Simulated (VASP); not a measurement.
The system is RbAgBr2.

```xyz
4
Lattice="2.2207 1.2821 7.3200 -2.2207 1.2821 7.3200 0.0000 -2.5642 7.3200" Properties=species:S:1:pos:R:3 pbc="T T T"
Rb    2.2207    1.2821    7.3200
Ag    0.0000    0.0000   10.9800
Br    0.0000    0.0000    5.1279
Br    0.0000    0.0000   16.8321
```

Base run:

```yaml
Program: VASP 6.6.1
Functional: r2SCAN
Potentials_or_basis: VASP PAW PBE potentials, release 64 (Rb_sv, Ag, Br)
Cutoff: 550 eV
k_mesh: 4 × 4 × 4
Occupations: gaussian, width 0.01 eV
Spin: no spin polarisation
```

Its results: band gap on the k mesh 2.71 eV (least direct gap 2.82 eV); pressure 0.0 GPa.

Q: The run is repeated on the same cell with these changes: functional from r2SCAN to PBEsol; cutoff from 550 eV to 500 eV; occupations from gaussian, width 0.01 eV to methfessel-paxton, width 0.274 eV. What comes out?

A: Band gap on the k mesh 2.03 eV (least direct gap 2.15 eV); pressure -1.3 GPa.

Caveats: the PAW data sets were made with another functional, which shifts forces and pressure a little.

A k mesh can miss the band edges.

Wall times with 4 atoms in the input: PBEsol single point, 2.3 min on one MPI rank of Intel Xeon (Emerald Rapids); r2SCAN single point, 7.5 min on one MPI rank of Intel Xeon 8481C. Launch command: `mpirun -np 1 vasp_std > vasp.out`. Each time covers all that its run computed. The hosts were shared with other jobs, which can slow a run.
